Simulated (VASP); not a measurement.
# HPbNO4 (P1) in VASP: settings compared, part 2 of 2

VASP 6.6.1.

**4. Single point, PBEsol+D3(BJ)**

This run uses another cell than the first one, of 15.96 Å³/atom.

INCAR reads:

```
PREC = Accurate
ENCUT = 520
EDIFF = 1E-6
ISMEAR = -1
SIGMA = 0.05
LREAL = False
LASPH = True
NELM = 80
ALGO = Normal
ISIF = 2
LWAVE = False
LCHARG = True
GGA = PS
IVDW = 12
LELF = True
LVHAR = True
NBANDS = 31
```

KPOINTS reads:

```
Automatic mesh
0
Gamma
  5 4 4
```

POSCAR reads:

```
HPbNO4
1.0
    3.7655775848      0.1534883250     -0.0193423343
   -0.2355010659      5.4548933634      0.1630653429
   -0.6311530090     -1.9019648123      5.3786778149
H Pb N O
1 1 1 4
Direct
    0.1244687644      0.6597542911      0.5651845115
    0.5937671581      0.5197076707      0.1454961379
    0.9129726980      0.9630911188      0.9530391232
    0.0041322615      0.1322010963      0.8650799100
    0.7270950893      0.0161634909      0.1288755192
    0.0036511130      0.7342963422      0.8675983074
    0.1301129157      0.5933859900      0.3853864908
```

On the command line:

```sh
$ cat potpaw_PBE.64/H/POTCAR potpaw_PBE.64/Pb_d/POTCAR potpaw_PBE.64/N/POTCAR potpaw_PBE.64/O/POTCAR > POTCAR
$ mpirun -np 1 vasp_std > vasp.out
```

Wall time 4.7 min (1 thread of Intel Xeon 8259CL, shared host); peak memory 0.32 GiB.

Results (log left out):

* Free energy: -42.7346 eV
* Pressure: 0.7 GPa
* Largest force: 0.521 eV/Å
* Band gap on the k mesh: 3.00 eV
* Dispersion energy per atom: -0.075 eV

Forces in eV/Å, atoms in the order of the input:
```
H   -0.015 -0.006  0.101
Pb  -0.015  0.003 -0.021
N   -0.017 -0.064  0.020
O    0.156  0.463 -0.182
O   -0.288 -0.029  0.330
O    0.160 -0.366 -0.176
O    0.019  0.000 -0.072
```

Stress tensor (GPa, compression positive):
```
 0.34  0.03 -0.64
 0.03  1.13 -0.06
-0.64 -0.06  0.61
```

Levels at points of the mesh, in eV from the valence-band top:
| k point | band 19 | band 20 | band 21 | band 22 | band 23 | band 24 | band 25 | band 26 |
| --- | --- | --- | --- | --- | --- | --- | --- | --- |
| (0.00, 0.00, 0.00) | -1.94 | -1.58 | -0.82 | -0.62 | 3.33 | 4.48 | 5.86 | 6.16 |
| (0.00, 0.50, 0.00) | -1.59 | -1.22 | -1.01 | -0.71 | 3.39 | 4.30 | 4.76 | 7.78 |
| (0.00, 0.00, 0.50) | -1.66 | -1.22 | -0.88 | -0.57 | 3.16 | 3.77 | 5.83 | 7.27 |
| (0.00, 0.50, 0.50) | -1.65 | -1.04 | -0.95 | -0.68 | 3.34 | 4.01 | 4.70 | 7.75 |

Caveat: the standard files for N, O and F lose accuracy on very short bonds; the PAW data sets were made with another functional, which shifts forces and pressure a little; spin-orbit coupling is left out, which moves the levels of the heavy elements. A k mesh can miss the band edges.

**5. Single point, PBE**

INCAR reads:

```
PREC = Accurate
ENCUT = 520
EDIFF = 1E-7
ISMEAR = -1
SIGMA = 0.05
LREAL = F
LASPH = T
NELM = 100
ALGO = Normal
ISIF = 2
LWAVE = F
LCHARG = T
GGA = PE
LELF = T
LVHAR = T
NBANDS = 31
```

KPOINTS reads:

```
regular mesh
0
Gamma
  6 5 4
```

POSCAR reads:

```
HPbNO4
1.0
    3.8540400000      0.1438400000      0.0901200000
   -0.2532000000      5.5269800000      0.1647100000
   -0.4819700000     -1.9272000000      5.7202500000
H Pb N O
1 1 1 4
Direct
    0.1091300000      0.6571800000      0.5446300000
    0.6102900000      0.5212700000      0.1510000000
    0.9158000000      0.9626300000      0.9586700000
    0.0138400000      0.1363900000      0.8808400000
    0.7239800000      0.0105700000      0.1285800000
    0.0038900000      0.7373200000      0.8704300000
    0.1192700000      0.5932400000      0.3765100000
```

Potentials or basis: VASP PAW PBE potentials, release 64 (H, Pb_d, N, O).

On the command line:

```sh
$ cat potpaw_PBE.64/H/POTCAR potpaw_PBE.64/Pb_d/POTCAR potpaw_PBE.64/N/POTCAR potpaw_PBE.64/O/POTCAR > POTCAR
$ mpirun -np 1 vasp_std > vasp.out
```

OUTCAR:

```text
PREC = Accurate
   ENCUT = 520
   EDIFF = 1E-7
   ISMEAR = -1
   LREAL = F
   LASPH = T
   NELM = 100
   ISIF = 2
   GGA = PE

 ion  position               nearest neighbor table
   1  0.109  0.657  0.545-   7 0.98
   2  0.610  0.521  0.151-   7 2.28   7 2.38   5 2.78   5 2.83   4 2.84   6 2.85
   3  0.916  0.963  0.959-   4 1.25   6 1.27   5 1.28
   4  0.014  0.136  0.881-   3 1.25   2 2.84
   5  0.724  0.011  0.129-   3 1.28   2 2.78   2 2.83
   6  0.004  0.737  0.870-   3 1.27   2 2.85
   7  0.119  0.593  0.377-   1 0.98   2 2.28   2 2.38

  LATTYP: Found a triclinic cell.
 ALAT       =     6.9506566964
 B/A-ratio  =     0.5550232440
 C/A-ratio  =     0.7963604173
 COS(alpha) =     0.0077737674
 COS(beta)  =     0.2535091708
 COS(gamma) =     0.4946358889

  Lattice vectors:

 A1 = (  -3.3720700000,   1.7833600000,  -5.8103700000)
 A2 = (  -3.8540400000,  -0.1438400000,  -0.0901200000)
 A3 = (  -0.2532000000,   5.5269800000,   0.1647100000)

[... 178 lines left out ...]
  ext. energy  EPLUGINS =         0.00000000
  ---------------------------------------------------
  free energy    TOTEN  =       -40.40198381 eV

  energy without entropy =      -40.40198381  energy(sigma->0) =      -40.40198381

 E-fermi :   0.4383     XC(G=0):  -7.5545

 val. band max:       -0.7269829394   @ k =   0.5000   0.4000   0.5000
 cond. band min:       2.4231486037   @ k =   0.5000   0.0000   0.5000
 fundamental gap:      3.1501315432
 Fermi energy:         0.4382724076

 k-point     1 :       0.0000    0.0000    0.0000
  band No.  band energies     occupation
      1     -26.4496      2.00000
      2     -21.0426      2.00000
      3     -20.8015      2.00000
      4     -18.2156      2.00000
      5     -15.7748      2.00000
      6     -15.7510      2.00000
[... 805 lines left out ...]
     30       9.9744      0.00000
     31      10.6605      0.00000

 [... further k-points ...]
[... 5 lines left out ...]
  --------------------------------------------------------------------------------------
  -------------------------------------------------------------------------------------
  Total        0.1588797      0.6265607      0.3677323      0.0305197      0.0152951     -0.3233007
  in kB        2.0602856      8.1249752      4.7685974      0.3957671      0.1983401     -4.1924277
  external PRESSURE =       4.9846194 kB  Pullay stress =       0.0000000 kB

 VOLUME and BASIS-vectors are now :
 -----------------------------------------------------------------------------
  energy-cutoff  :      520.00
  volume of cell :      123.55
      direct lattice vectors                 reciprocal lattice vectors
     3.854040000  0.143840000  0.090120000     0.258457951  0.011080161  0.025509840
    -0.253200000  5.526980000  0.164710000    -0.008065233  0.178786348  0.059555063
    -0.481970000 -1.927200000  5.720250000    -0.003839658 -0.005322572  0.172700798

 POSITION                                       TOTAL-FORCE (eV/Angst)
 -----------------------------------------------------------------------------------
     -0.00830      2.59831      3.23350        -0.010100     -0.002165      0.099949
      2.14732      2.67783      1.00462        -0.016607     -0.000874     -0.017424
      2.82374      3.60462      5.72492        -0.015435     -0.045420      0.019156
     -0.40573     -0.94174      5.06234         0.126112      0.380812     -0.131779
      2.72560     -0.08524      0.80250        -0.231760     -0.026009      0.262326
     -0.59122      2.39822      5.10087         0.127022     -0.307156     -0.154494
      0.12800      2.57037      2.26219         0.020768      0.000813     -0.077734
 -----------------------------------------------------------------------------------
    total drift:                               -0.000338     -0.000516      0.000384

  FREE ENERGIE OF THE ION-ELECTRON SYSTEM (eV)
  ---------------------------------------------------
  free  energy   TOTEN  =       -40.4019838144 eV

  energy  without entropy=      -40.4019838144  energy(sigma->0) =      -40.40198381
```

stdout:

```text
POSCAR found type information on POSCAR H PbN O
 POSCAR found :  4 types and       7 ions
 scaLAPACK will be used
 LDA part: xc-table for (Slater+PW92), standard interpolation
 POSCAR, INCAR and KPOINTS ok, starting setup
 FFT: planning ... GRIDC
 FFT: planning ... GRID_SOFT
 FFT: planning ... GRID
 WAVECAR not read
 entering main loop
```

Wall time 2.4 min (1 thread of AMD EPYC 9R45 (Zen 5), shared host); peak memory 0.35 GiB.

What came out:

```yaml
Free_energy: -40.4020 eV
Pressure: 0.5 GPa
Largest_force: 0.422 eV/Å
Band_gap_on_the_k_mesh: 3.15 eV (least direct gap 3.22 eV)
```

Forces on the atoms (eV/Å):
```
H   -0.010 -0.002  0.100
Pb  -0.017 -0.001 -0.017
N   -0.015 -0.045  0.019
O    0.126  0.381 -0.132
O   -0.232 -0.026  0.262
O    0.127 -0.307 -0.154
O    0.021  0.001 -0.078
```

Caveat: the standard files for N, O and F lose accuracy on very short bonds; spin-orbit coupling is left out, which moves the levels of the heavy elements. A k mesh can miss the band edges.

**6. Single point, PBE**

INCAR reads:

```
PREC = Accurate ; ENCUT = 520
EDIFF = 1E-7 ; ISMEAR = -1
SIGMA = 0.05 ; LREAL = False
LASPH = True ; NELM = 100
ALGO = Normal ; ISIF = 2
LWAVE = False ; LCHARG = False
GGA = PE ; NBANDS = 31
```

KPOINTS reads:

```
regular mesh
0
Gamma
  8 6 5
```

POSCAR is that of step 5.

Potentials or basis: VASP PAW PBE potentials, release 64 (H, Pb_d, N, O).

On the command line:

```sh
$ cat potpaw_PBE.64/H/POTCAR potpaw_PBE.64/Pb_d/POTCAR potpaw_PBE.64/N/POTCAR potpaw_PBE.64/O/POTCAR > POTCAR
$ mpirun -np 1 vasp_std > vasp.out
```

Wall time 4.3 min (1 thread of AMD EPYC 9R45 (Zen 5), shared host); peak memory 0.51 GiB.

It converged, with:

| Quantity | Value |
| --- | --- |
| Free energy | -40.4020 eV |
| Pressure | 0.5 GPa |
| Largest force | 0.422 eV/Å |
| Band gap on the k mesh | 3.12 eV (least direct gap 3.17 eV) |

Forces in eV/Å, atoms in the order of the input:
```
H   -0.010 -0.002  0.100
Pb  -0.017 -0.001 -0.017
N   -0.015 -0.045  0.019
O    0.126  0.381 -0.132
O   -0.232 -0.026  0.262
O    0.127 -0.307 -0.154
O    0.021  0.001 -0.078
```

Stress tensor (GPa, compression positive):
```
 0.21  0.04 -0.42
 0.04  0.81  0.02
-0.42  0.02  0.48
```

Levels at points of the mesh, in eV from the valence-band top:
```csv
k point,band 18,band 19,band 20,band 21,band 22,band 23,band 24,band 25,band 26,band 27
"(0.00, 0.00, 0.00)",-1.91,-1.72,-1.50,-0.71,-0.44,3.45,4.35,5.81,5.99,7.85
"(0.50, 0.00, 0.00)",-1.93,-1.60,-0.60,-0.48,-0.36,3.16,4.97,5.55,6.29,7.82
"(0.00, 0.50, 0.00)",-1.89,-1.51,-1.16,-0.88,-0.59,3.51,4.31,4.67,7.50,7.84
"(0.50, 0.50, 0.00)",-2.00,-1.62,-0.66,-0.53,-0.05,3.19,4.90,5.37,6.32,8.58
```

Caveat: the standard files for N, O and F lose accuracy on very short bonds; spin-orbit coupling is left out, which moves the levels of the heavy elements. A k mesh can miss the band edges.

**7. Overview**

| task | level | potentials or basis | cell | k mesh | cutoff (eV) | gap on the mesh (eV) | pressure (GPa) | largest force (eV/Å) |
| --- | --- | --- | --- | --- | --- | --- | --- | --- |
| single point | PBE | VASP PAW PBE potentials, release 64 (H_h, Pb_d, N_h, O_h) | a = 3.858, b = 5.535, c = 6.055 Å, angles 106.6, 94.0, 90.4°, 7 atoms, atomic positions A | 5 × 3 × 3 | 1340 | 3.22 | -0.2 | 0.02 |
| relaxation of cell and atoms | PBE | VASP PAW PBE potentials, release 64 (H, Pb_d, N, O) | relaxed from a = 3.858, b = 5.535, c = 6.055 Å, angles 106.6, 94.0, 90.4°, 7 atoms, atomic positions A | 5 × 4 × 4 | 600 | 3.04 | 0.0 | 0.01 |
| single point | PBEsol+D3(BJ) | VASP PAW PBE potentials, release 64 (H, Pb_d, N, O) | a = 3.769, b = 5.462, c = 5.740 Å, angles 107.3, 97.4, 90.1°, 7 atoms, atomic positions B | 5 × 4 × 4 | 520 | 3.00 | 0.7 | 0.52 |
| single point | PBE | VASP PAW PBE potentials, release 64 (H, Pb_d, N, O) | a = 3.858, b = 5.535, c = 6.055 Å, angles 106.6, 94.0, 90.4°, 7 atoms, atomic positions A | 6 × 5 × 4 | 520 | 3.15 | 0.5 | 0.42 |
| single point | PBE | VASP PAW PBE potentials, release 64 (H, Pb_d, N, O) | a = 3.858, b = 5.535, c = 6.055 Å, angles 106.6, 94.0, 90.4°, 7 atoms, atomic positions A | 8 × 6 × 5 | 520 | 3.12 | 0.5 | 0.42 |

Alike in all rows: no spin polarisation; smearing fermi-dirac 0.05 eV.

Caveats: spin-orbit coupling is left out, which moves the levels of the heavy elements; the standard files for N, O and F lose accuracy on very short bonds (at least some runs); the PAW data sets were made with another functional, which shifts forces and pressure a little (at least some runs).

Absolute energies hang on the potentials; compare differences alone.
